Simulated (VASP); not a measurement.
A run of VASP 6.6.1 is set up as follows.

The input INCAR:

```
ALGO     = Normal         # electronic algorithm
EDIFF    = 1E-6           # SCF threshold, eV
ENCUT    = 520            # plane-wave cutoff, eV
GGA      = PS             # functional
GGA_COMPAT= F            
ISIF     = 2              # what is computed and relaxed
ISMEAR   = -1             # smearing method
ISYM     = -1           
LASPH    = T              # aspherical terms in the spheres
LCHARG   = T              # write CHGCAR
LELF     = T              # ELF
LREAL    = Auto         
LVHAR    = T            
LWAVE    = F              # write WAVECAR
NBANDS   = 184            # bands
NELECT   = 314.0        
NELM     = 120            # most SCF steps
PREC     = Accurate       # precision mode
SIGMA    = 0.05           # smearing width, eV
```

Contents of KPOINTS:

```
explicit points
1
Reciprocal
  0.25000000   0.25000000   0.25000000 1
```

POSCAR

```
Ba8Zr8HO23
1.0
    8.3619610000      0.0000000000      0.0000000000
    0.0000000000      8.3619610000      0.0000000000
    0.0000000000      0.0000000000      8.3619610000
Ba Zr O H
8 8 23 1
Direct
    0.9946040000      0.9949210000      0.9994060000
    0.9969180000      0.9970580000      0.4993270000
    0.9948480000      0.5047870000      0.0000250000
    0.9968510000      0.5029790000      0.4995860000
    0.5059670000      0.9943760000      0.9999740000
    0.5019840000      0.9973860000      0.4996520000
    0.5065220000      0.5061260000      0.9997670000
    0.5023130000      0.5029570000      0.5004460000
    0.2511610000      0.2497260000      0.2408270000
    0.2514620000      0.2500080000      0.7587760000
    0.2500570000      0.7499860000      0.2512770000
    0.2499830000      0.7502670000      0.7483630000
    0.7496640000      0.2501140000      0.2512300000
    0.7499660000      0.2500530000      0.7482990000
    0.7499770000      0.7501400000      0.2502140000
    0.7500450000      0.7502030000      0.7493250000
    0.2670450000      0.2465990000      0.9998190000
    0.2367590000      0.7530510000      0.9997970000
    0.2638640000      0.7471360000      0.4998580000
    0.7363400000      0.2529350000      0.9998320000
    0.7647920000      0.2472240000      0.4997680000
    0.7632970000      0.7472040000      0.9998050000
    0.7377680000      0.7530380000      0.4997680000
    0.0031290000      0.2503340000      0.2443540000
    0.0030660000      0.2501710000      0.7550920000
    0.0000740000      0.7499710000      0.2613750000
    0.0001130000      0.7504220000      0.7382490000
    0.4974680000      0.2504290000      0.2728560000
    0.4974250000      0.2502250000      0.7261460000
    0.4998850000      0.7502010000      0.2342870000
    0.5000490000      0.7502410000      0.7651480000
    0.2497990000      0.0029480000      0.2629720000
    0.2497570000      0.0028940000      0.7372350000
    0.2501120000      0.4973280000      0.2563500000
    0.2498170000      0.4972620000      0.7432340000
    0.7500130000      0.0001400000      0.2444800000
    0.7498930000      0.0002920000      0.7553200000
    0.7496440000      0.5000450000      0.2506300000
    0.7501300000      0.5001220000      0.7489910000
    0.2363410000      0.2531270000      0.4998280000
```

Potentials or basis: VASP PAW PBE potentials, release 64 (Ba_sv, Zr_sv, O, H).

Launch:

```bash
$ cat potpaw_PBE.64/Ba_sv/POTCAR potpaw_PBE.64/Zr_sv/POTCAR potpaw_PBE.64/O/POTCAR potpaw_PBE.64/H/POTCAR > POTCAR
$ mpirun -np 1 vasp_std > vasp.out
```

Question: Estimate the largest force.

Answer: 0.049 eV/Å.

Forces on the atoms (eV/Å):
```
Ba   0.035  0.033  0.000
Ba   0.016  0.017  0.005
Ba   0.032 -0.034  0.001
Ba   0.021 -0.021  0.003
Ba  -0.029  0.026  0.001
Ba  -0.001 -0.001  0.000
Ba  -0.035 -0.034 -0.002
Ba  -0.006 -0.003  0.000
Zr  -0.001  0.001  0.032
Zr  -0.004  0.000 -0.030
Zr   0.002  0.003 -0.001
Zr   0.002  0.001  0.001
Zr  -0.004 -0.001 -0.002
Zr  -0.005  0.000  0.002
Zr  -0.002  0.001 -0.003
Zr  -0.001  0.001  0.001
O   -0.011  0.001  0.001
O    0.023 -0.001  0.001
O   -0.023 -0.001  0.000
O    0.021  0.001  0.001
O   -0.023 -0.003  0.000
O   -0.028  0.002  0.000
O    0.020 -0.003  0.000
O   -0.005  0.000  0.005
O   -0.004  0.001 -0.009
O    0.000  0.003 -0.019
O    0.002  0.001  0.020
O    0.005  0.002 -0.032
O    0.007 -0.002  0.032
O   -0.002  0.000  0.028
O   -0.002  0.002 -0.028
O   -0.001  0.000 -0.021
O   -0.002  0.002  0.017
O    0.001  0.003 -0.010
O    0.000  0.003  0.010
O    0.000  0.005  0.013
O    0.000  0.004 -0.014
O   -0.001 -0.002  0.002
O   -0.001 -0.003 -0.006
H    0.003 -0.001  0.000
```

Caveat: the cell carries a net charge on a neutralising background, which shifts energy and pressure; the PAW data sets were made with another functional, which shifts forces and pressure a little.

The PBEsol single point behind this (40 atoms in its input) took 7.6 min of wall time on one MPI rank of Intel Xeon Platinum 8259CL (Skylake/Cascade Lake). The host was shared, so the time is rough.
